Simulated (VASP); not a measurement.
# NiO (Fm-3m) in VASP: single point with PBEsol+U

Aim: the single point of NiO with PBEsol+U.

All numbers are computed with VASP 6.6.1; they aren't measurements. Logs are shortened: lines on timing, memory, paths and dates and some standing lists are left out, and cuts for length are marked.

## (1) The cell of the first run

The structure is cubic, space group Fm-3m (No. 225). Conventional cell: a = 4.183 Å, b = 4.183 Å, c = 4.183 Å, α = 90.00°, β = 90.00°, γ = 90.00°. Ni (site symmetry m-3m) has 6 O at 2.09 Å within 2.8 Å. Within 2.8 Å of O (site symmetry m-3m) lie 6 Ni at 2.09 Å.

## (2) Single point, PBEsol+U

The input, INCAR:

```
  PREC = Accurate
  ENCUT = 1340
  EDIFF = 1E-6
  ISMEAR = 0
  SIGMA = 0.05
  LREAL = F
  LASPH = T
  NELM = 200
  ALGO = Normal
  ISIF = 2
  LWAVE = F
  LCHARG = F
  LMAXMIX = 4
  LDAU = T
  LDAUTYPE = 2
  LDAUL = 2 -1
  LDAUU = 4 0
  LDAUJ = 0 0
  LDAUPRINT = 1
  GGA = PS
  NBANDS = 19
  GGA_COMPAT = F
```

The input, KPOINTS:

```
Automatic mesh
0
Gamma
  8 8 8
```

The input, POSCAR:

```
NiO
1.0
    0.0000000000      2.0913095100      2.0913095100
    2.0913095100      0.0000000000      2.0913095100
    2.0913095100      2.0913095100      0.0000000000
Ni O
1 1
Direct
    0.0000000000      0.0000000000      0.0000000000
    0.5000000000      0.5000000000      0.5000000000
```

Potentials or basis: VASP PAW PBE potentials, release 64 (Ni_sv_GW, O_h).

On the command line:

```bash
$ cat potpaw_PBE.64/Ni_sv_GW/POTCAR potpaw_PBE.64/O_h/POTCAR > POTCAR
$ mpirun -np 1 vasp_std > vasp.out
```

OUTCAR:

```text
PREC = Accurate
   ENCUT = 1340
   EDIFF = 1E-6
   ISMEAR = 0
   LREAL = F
   LASPH = T
   NELM = 200
   ISIF = 2
   GGA = PS

 ion  position               nearest neighbor table
   1  0.000  0.000  0.000-   2 2.09   2 2.09   2 2.09   2 2.09   2 2.09   2 2.09
   2  0.500  0.500  0.500-   1 2.09   1 2.09   1 2.09   1 2.09   1 2.09   1 2.09

  LATTYP: Found a face centered cubic cell.
 ALAT       =     4.1826190200

  Lattice vectors:

 A1 = (   0.0000000000,   2.0913095100,   2.0913095100)
 A2 = (   2.0913095100,   0.0000000000,   2.0913095100)
 A3 = (   2.0913095100,   2.0913095100,   0.0000000000)

Analysis of symmetry for initial positions (statically):
=====================================================================
 Subroutine PRICEL returns:
 Original cell was already a primitive cell.

 Routine SETGRP: Setting up the symmetry group for a
 face centered cubic supercell.

 Subroutine GETGRP returns: Found 48 space group operations
 (whereof 48 operations were pure point group operations)
 out of a pool of 48 trial point group operations.

The static configuration has the point symmetry O_h .

Analysis of symmetry for dynamics (positions and initial velocities):
=====================================================================
 Subroutine PRICEL returns:
 Original cell was already a primitive cell.

 Routine SETGRP: Setting up the symmetry group for a
 face centered cubic supercell.

 Subroutine GETGRP returns: Found 48 space group operations
 (whereof 48 operations were pure point group operations)
 out of a pool of 48 trial point group operations.

The dynamic configuration has the point symmetry O_h .

 Subroutine INISYM returns: Found 48 space group operations
 (whereof 48 operations are pure point group operations),
 and found     1 'primitive' translations

----------------------------------------------------------------------------------------

                                     Primitive cell

  volume of cell :      18.2930

  direct lattice vectors                    reciprocal lattice vectors
     0.000000000  2.091309510  2.091309510    -0.239084649  0.239084649  0.239084649
     2.091309510  0.000000000  2.091309510     0.239084649 -0.239084649  0.239084649
     2.091309510  2.091309510  0.000000000     0.239084649  0.239084649 -0.239084649

  length of vectors
     2.957558272  2.957558272  2.957558272     0.414106759  0.414106759  0.414106759

  position of ions in fractional coordinates (direct lattice)
     0.000000000  0.000000000  0.000000000
     0.500000000  0.500000000  0.500000000

  ion indices of the primitive-cell ions
   primitive index   ion index
                 1           1
                 2           2

----------------------------------------------------------------------------------------

 KPOINTS: Automatic mesh

Automatic generation of k-mesh.
 Grid dimensions read from file:
 generate k-points for:    8    8    8

 Generating k-lattice:

  Cartesian coordinates                     Fractional coordinates (reciprocal lattice)
    -0.029885581  0.029885581  0.029885581     0.125000000  0.000000000  0.000000000
     0.029885581 -0.029885581  0.029885581     0.000000000  0.125000000  0.000000000
     0.029885581  0.029885581 -0.029885581     0.000000000  0.000000000  0.125000000

  Length of vectors
     0.051763345  0.051763345  0.051763345

  Shift w.r.t. Gamma in fractional coordinates (k-lattice)
     0.000000000  0.000000000  0.000000000

 Subroutine IBZKPT returns following result:
 ===========================================

 Found     29 irreducible k-points:

 Following reciprocal coordinates:
            Coordinates               Weight
  0.000000  0.000000  0.000000      1.000000
  0.125000  0.000000  0.000000      8.000000
  0.250000  0.000000  0.000000      8.000000
  0.375000  0.000000  0.000000      8.000000
  0.500000  0.000000  0.000000      4.000000
  0.125000  0.125000  0.000000      6.000000
[... 16 lines left out ...]
  0.500000  0.250000  0.125000     48.000000
 -0.375000  0.250000  0.125000     24.000000
 [... further k-points ...]
   k-points           NKPTS =     29   k-points in BZ     NKDIM =     29   number of bands    NBANDS=     19
   number of dos      NEDOS =    301   number of ions     NIONS =      2
   total plane-waves  NPLWV =  46656
   dimension x,y,z NGX =    36 NGY =   36 NGZ =   36
   dimension x,y,z NGXF=    72 NGYF=   72 NGZF=   72
   ions per type =               1   1
   NGX,Y,Z   is equivalent  to a cutoff of  20.24, 20.24, 20.24 a.u.
   NGXF,Y,Z  is equivalent  to a cutoff of  40.47, 40.47, 40.47 a.u.
 SYSTEM =  unknown system
   PREC   = accura    normal or accurate (medium, high low for compatibility)
   ISTART =      0    job   : 0-new  1-cont  2-samecut
   ICHARG =      2    charge: 1-file 2-atom 10-const
   ISPIN  =      1    spin polarized calculation?
   LNONCOLLINEAR =      F non collinear calculations
   LSORBIT =      F    spin-orbit coupling
   LASPH  =      T    aspherical Exc in radial PAW
   ENCUT  = 1340.0 eV  98.49 Ry    9.92 a.u.   8.83  8.83  8.83*2*pi/ulx,y,z
   NELM   =    200;   NELMIN=  2; NELMDL= -5     # of ELM steps
   EDIFF  = 0.1E-05   stopping-criterion for ELM
   LREAL  =      F    real-space projection
   EDIFFG = 0.1E-04   stopping-criterion for IOM
   NSW    =      0    number of steps for IOM
   IBRION =     -1    ionic relax: 0-MD 1-quasi-New 2-CG
   NFREE  =      0    steps in history (QN), initial steepest desc. (CG)
   ISIF   =      2    stress and relaxation
   ISYM   =      2    0-nonsym 1-usesym 2-fastsym
   POTIM  = 0.5000    time-step for ionic-motion
   TEBEG  =    0.0;   TEEND  =   0.0 temperature during run
   PSTRESS=    0.0 pullay stress
   NELECT =      24.0000    total number of electrons
   NUPDOWN=      -1.0000    fix difference up-down
   EMIN   =  10.00;   EMAX   =-10.00  energy-range for DOS
   EFERMI =   0.00;   METHOD = LEGACY
   ISMEAR =     0;   SIGMA  =   0.05  broadening in eV -4-tet -1-fermi 0-gaus
   EFERMI_NEDOS =   21; number of points for ismear=-14 and -15
   IALGO  =     38    algorithm
   IMIX   =      4    mixing-type and parameters
     AMIX     =   0.40;   BMIX     =  1.00
     AMIX_MAG =   1.60;   BMIX_MAG =  1.00
  volume/ion in A,a.u.               =       9.15        61.72
  Fermi-wavevector in a.u.,A,eV,Ry     =   1.792188  3.386745 43.701074  3.211938
  Thomas-Fermi vector in A             =   2.854603
   LORBIT       =      0    0 simple, 1 ext, 2 COOP (PROOUT), +10 PAW based schemes
 LDA+U is selected, type is set to LDAUTYPE =  2
   angular momentum for each species LDAUL =     2   -1
   U (eV)           for each species LDAUU =   4.0  0.0
   J (eV)           for each species LDAUJ =   0.0  0.0
   GGA     = PS    functional components
   LHFCALC =     F    Hartree Fock is set to
   AEXX    =    0.0000 exact exchange contribution
   IVDW    =     0    specifies the selected vdW correction
   LEPSILON=     F    determine dielectric tensor
   LRPA    =     F    only Hartree local field effects (RPA)
 non-spin polarized calculation
 Gauss-broadening in eV      SIGMA  =   0.05
  energy-cutoff  :     1340.00
  volume of cell :       18.29
 maximum number of plane-waves:      2085
   NGX = 17   NGY = 17   NGZ = 17

atom =   1  type =  1  l = 2

 onsite density matrix

spin component  1

  0.9178 -0.0000  0.0000 -0.0000 -0.0000
 -0.0000  0.9178 -0.0000  0.0000 -0.0000
  0.0000 -0.0000  0.6034 -0.0000  0.0000
 -0.0000  0.0000 -0.0000  0.9178  0.0000
 -0.0000 -0.0000  0.0000  0.0000  0.6034

spin component  2

  0.9178 -0.0000  0.0000 -0.0000 -0.0000
 -0.0000  0.9178 -0.0000  0.0000 -0.0000
  0.0000 -0.0000  0.6034 -0.0000  0.0000
 -0.0000  0.0000 -0.0000  0.9178  0.0000
 -0.0000 -0.0000  0.0000  0.0000  0.6034

 occupancies and eigenvectors

  o =  0.6034  v =  0.0000  0.0000 -0.9907 -0.0000  0.1361  0.0000  0.0000  0.0000  0.0000  0.0000      0.0000  0.0000  0.0000  0.0000  0.0000  0.0000  0.0000  0.0000  0.0000  0.0000
  o =  0.6034  v =  0.0000  0.0000  0.0000  0.0000  0.0000  0.0000  0.0000 -0.9907 -0.0000  0.1361      0.0000  0.0000  0.0000  0.0000  0.0000  0.0000  0.0000  0.0000  0.0000  0.0000
  o =  0.6034  v =  0.0000  0.0000 -0.1361  0.0000 -0.9907  0.0000  0.0000  0.0000  0.0000  0.0000      0.0000  0.0000  0.0000  0.0000  0.0000  0.0000  0.0000  0.0000  0.0000  0.0000
  o =  0.6034  v =  0.0000  0.0000  0.0000  0.0000  0.0000  0.0000  0.0000 -0.1361  0.0000 -0.9907      0.0000  0.0000  0.0000  0.0000  0.0000  0.0000  0.0000  0.0000  0.0000  0.0000
  o =  0.9178  v =  0.0000  0.0000  0.0000  0.0000  0.0000  0.0000 -0.0976  0.0000  0.9952  0.0000      0.0000  0.0000  0.0000  0.0000  0.0000  0.0000  0.0000  0.0000  0.0000  0.0000
  o =  0.9178  v =  0.0000 -0.0976  0.0000  0.9952  0.0000  0.0000  0.0000  0.0000  0.0000  0.0000      0.0000  0.0000  0.0000  0.0000  0.0000  0.0000  0.0000  0.0000  0.0000  0.0000
  o =  0.9178  v =  0.0000  0.0000  0.0000  0.0000  0.0000  0.0000 -0.9952 -0.0000 -0.0976 -0.0000      0.0000  0.0000  0.0000  0.0000  0.0000  0.0000  0.0000  0.0000  0.0000  0.0000
  o =  0.9178  v =  0.0000 -0.9952 -0.0000 -0.0976 -0.0000  0.0000  0.0000  0.0000  0.0000  0.0000      0.0000  0.0000  0.0000  0.0000  0.0000  0.0000  0.0000  0.0000  0.0000  0.0000
  o =  0.9178  v =  1.0000  0.0000  0.0000  0.0000  0.0000  0.0000  0.0000  0.0000  0.0000  0.0000      0.0000  0.0000  0.0000  0.0000  0.0000  0.0000  0.0000  0.0000  0.0000  0.0000
  o =  0.9178  v =  0.0000  0.0000  0.0000  0.0000  0.0000  1.0000  0.0000  0.0000  0.0000  0.0000      0.0000  0.0000  0.0000  0.0000  0.0000  0.0000  0.0000  0.0000  0.0000  0.0000

 number of electron      23.9999997 magnetization

 Free energy of the ion-electron system (eV)
  ---------------------------------------------------
  ext. energy  EPLUGINS =         0.00000000
  ---------------------------------------------------
  free energy    TOTEN  =       -10.37369894 eV

  energy without entropy =      -10.36868725  energy(sigma->0) =      -10.37119309

 E-fermi :   7.1749     XC(G=0): -13.2683

 val. band max:        7.1054392758   @ k =   0.3750   0.2500   0.0000
 cond. band min:       7.1798375685   @ k =  -0.3750   0.3750   0.0000
 fundamental gap:      0.0743982927
 Fermi energy:         7.1748540888

 k-point     1 :       0.0000    0.0000    0.0000
  band No.  band energies     occupation
      1     -95.1127      2.00000
      2     -55.6783      2.00000
      3     -55.6783      2.00000
      4     -55.6783      2.00000
      5     -13.2539      2.00000
      6       3.9922      2.00000
[... 505 lines left out ...]
      6      -0.4632      2.00000
[... 11 lines left out ...]
     18      28.9099      0.00000
     19      29.9570      0.00000

 [... further k-points ...]

------------------------ aborting loop because EDIFF is reached ----------------------------------------

  FORCE on cell =-STRESS in cart. coord.  units (eV):
  Direction    XX          YY          ZZ          XY          YZ          ZX
  --------------------------------------------------------------------------------------
  -------------------------------------------------------------------------------------
  Total       -1.5152830     -1.5152830     -1.5152830      0.0000000      0.0000000      0.0000000
  in kB     -132.7148148   -132.7148148   -132.7148148      0.0000000      0.0000000      0.0000000
  external PRESSURE =    -132.7148148 kB  Pullay stress =       0.0000000 kB

 VOLUME and BASIS-vectors are now :
 -----------------------------------------------------------------------------
  energy-cutoff  :     1340.00
  volume of cell :       18.29
      direct lattice vectors                 reciprocal lattice vectors
     0.000000000  2.091309510  2.091309510    -0.239084649  0.239084649  0.239084649
     2.091309510  0.000000000  2.091309510     0.239084649 -0.239084649  0.239084649
     2.091309510  2.091309510  0.000000000     0.239084649  0.239084649 -0.239084649

 POSITION                                       TOTAL-FORCE (eV/Angst)
 -----------------------------------------------------------------------------------
      0.00000      0.00000      0.00000         0.000000     -0.000000      0.000000
      2.09131      2.09131      2.09131        -0.000000      0.000000     -0.000000
 -----------------------------------------------------------------------------------
    total drift:                                0.000000      0.000000      0.000000

  FREE ENERGIE OF THE ION-ELECTRON SYSTEM (eV)
  ---------------------------------------------------
  free  energy   TOTEN  =       -10.3736989412 eV

  energy  without entropy=      -10.3686872453  energy(sigma->0) =      -10.37119309
```

Run time: 57 s. Hardware: 1 thread of Intel Xeon Platinum 8259CL at 2.50GHz (Skylake/Cascade Lake), shared host; peak memory 0.25 GiB.

What came out:

```
Free energy            : -10.3737 eV
Pressure               : -13.3 GPa
Band gap on the k mesh : zero (bands 12 and 13 overlap by 2.84 eV)
```

Eigenvalues of the final occupation matrices:
| site | spin | trace | eigenvalues |
| --- | --- | --- | --- |
| site 1 d | 1 | 3.96 | 0.60 0.60 0.92 0.92 0.92 |
| site 1 d | 2 | 3.96 | 0.60 0.60 0.92 0.92 0.92 |

Caveat: the cell stands under tension; the PAW data sets were made with another functional, which shifts forces and pressure a little; the run has no spin polarisation; U without spin polarisation on a metal has little footing. Spin polarisation is off, so any magnetic state and its effect on volume and gap are missing.

The gap in the log of VASP goes by the Fermi energy; the results here count the filled bands.